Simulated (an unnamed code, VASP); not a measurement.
**ZrSi2 in VASP and in the unnamed code**

Contents of INCAR:

```
  PREC = Accurate
  ENCUT = 600
  EDIFF = 1E-6
  ISMEAR = 0
  SIGMA = 0.1
  LREAL = Auto
  LASPH = True
  NELM = 60
  ALGO = Fast
  ISIF = 3
  LWAVE = False
  LCHARG = False
  GGA = PE
  IBRION = 2
  NSW = 45
  EDIFFG = -0.04
  ISYM = 0
```

Contents of KPOINTS:

```
regular mesh
0
Gamma
  3 3 3
```

Contents of POSCAR:

```
ZrSi2
1.0
   -7.3776088692      0.0121865823      0.0039691339
   -1.8322417832     -7.5255934897     -0.0965654325
   -3.6927457888      0.1031765126      7.4964071170
Zr Si
8 16
Direct
    0.2440014653      0.7888416202      0.6057666631
    0.0023992666      0.8035534194      0.0883226742
    0.4938905660      0.7902827708      0.1104743963
    0.5069067693      0.2109547348      0.8738138000
    0.2638493042      0.2062193078      0.3722785662
    0.0172156110      0.2069864657      0.8708947185
    0.7596711906      0.2156631442      0.3661916125
    0.9091379260      0.5989312098      0.4133586143
    0.6975834068      0.7160445387      0.7381043651
    0.4215712926      0.1049404846      0.6137301658
    0.1636991240      0.1055324805      0.1211048504
    0.9071328236      0.1171550589      0.6160338365
    0.6644208804      0.0937500030      0.1189421035
    0.3497636217      0.9045836882      0.8555098360
    0.0723266513      0.9027180524      0.3681207219
    0.8365516092      0.9060376648      0.8525607407
    0.6084512529      0.8936206694      0.3687388369
    0.5511087025      0.4873630328      0.6262925291
    0.2993262963      0.4936021203      0.1257750626
    0.0723225969      0.4803900482      0.6369809880
    0.8262642245      0.4994059193      0.1303408351
    0.1943741575      0.4999015551      0.8633399443
    0.6732391130      0.4688511270      0.9247986016
    0.4377097734      0.4997681279      0.3642134229
```

Input for the unnamed code:

```yaml
crystal:
  lattice:
    - [-7.3776088692, 0.0121865823, 0.0039691339]
    - [-1.8322417832, -7.5255934897, -0.0965654325]
    - [-3.6927457888, 0.1031765126, 7.496407117]
  atoms:
    - { symbol: Zr, position: [0.2440014653, 0.7888416202, 0.6057666631] }
    - { symbol: Zr, position: [0.0023992666, 0.8035534194, 0.0883226742] }
    - { symbol: Si, position: [0.6975834068, 0.7160445387, 0.7381043651] }
    - { symbol: Zr, position: [0.493890566, 0.7902827708, 0.1104743963] }
    - { symbol: Zr, position: [0.5069067693, 0.2109547348, 0.8738138] }
    - { symbol: Zr, position: [0.2638493042, 0.2062193078, 0.3722785662] }
    - { symbol: Zr, position: [0.017215611, 0.2069864657, 0.8708947185] }
    - { symbol: Zr, position: [0.7596711906, 0.2156631442, 0.3661916125] }
    - { symbol: Si, position: [0.4215712926, 0.1049404846, 0.6137301658] }
    - { symbol: Si, position: [0.163699124, 0.1055324805, 0.1211048504] }
    - { symbol: Si, position: [0.9071328236, 0.1171550589, 0.6160338365] }
    - { symbol: Si, position: [0.6644208804, 0.093750003, 0.1189421035] }
    - { symbol: Si, position: [0.3497636217, 0.9045836882, 0.855509836] }
    - { symbol: Si, position: [0.0723266513, 0.9027180524, 0.3681207219] }
    - { symbol: Si, position: [0.8365516092, 0.9060376648, 0.8525607407] }
    - { symbol: Si, position: [0.6084512529, 0.8936206694, 0.3687388369] }
    - { symbol: Si, position: [0.5511087025, 0.4873630328, 0.6262925291] }
    - { symbol: Si, position: [0.2993262963, 0.4936021203, 0.1257750626] }
    - { symbol: Si, position: [0.0723225969, 0.4803900482, 0.636980988] }
    - { symbol: Si, position: [0.8262642245, 0.4994059193, 0.1303408351] }
    - { symbol: Si, position: [0.1943741575, 0.4999015551, 0.8633399443] }
    - { symbol: Zr, position: [0.909137926, 0.5989312098, 0.4133586143] }
    - { symbol: Si, position: [0.673239113, 0.468851127, 0.9247986016] }
    - { symbol: Si, position: [0.4377097734, 0.4997681279, 0.3642134229] }
  symmetry: { detect: false }
basis:
  ecutwfc: 420
kpoints:
  mp_grid: { grid: [3, 3, 3] }
hamiltonian:
  xc: pbe
scf:
  occupations: { method: gaussian, width: 0.1 }
  lower_state_search: "off"
output:
  forces: true
  stress: true
  eigenvalues: true
relax:
  adjacent_minimum: "off"
  f_tol: 0.04
  max_steps: 25
  cell: { stress_tol: 0.3 }
```

Alike in both runs: task relaxation of cell and atoms; functional PBE; k mesh 3 × 3 × 3; occupations gaussian, width 0.1 eV; no spin polarisation.

|  | VASP | unnamed code |
| --- | --- | --- |
| version | VASP 6.6.1 | unnamed code |
| potentials or method | VASP PAW PBE potentials, release 64 (Zr_sv, Si) | scalar-relativistic, plane waves, PAW |
| plane-wave cutoff (eV) | 600 | 420 |
| valence electrons in the cell | 160 | 160 |

```tsv
	VASP	unnamed code	unnamed code less VASP
relaxed volume (Å³/atom)	17.36	17.35	-0.001
```

Cost of the runs:

|  | VASP | unnamed code |
| --- | --- | --- |
| wall time | not given | 104 s |
| run on | 1 core | 4 threads |
| processor | virtual AMD Turin | Intel Xeon Platinum 8488C (Sapphire Rapids) |
| launch command | `mpirun -np 1 vasp_std > vasp.out` | `dft run input.yaml --threads 4 --pin off --max-ram 9216MiB --backend cpu --events-out ev --progress --plain --runs-dir out` |

Each time is that of a single run on a host shared with other jobs, which can slow it. The unnamed code's time covers its whole relaxation, of 5 steps. The unnamed code was a development build. These times show the scale of the cost.
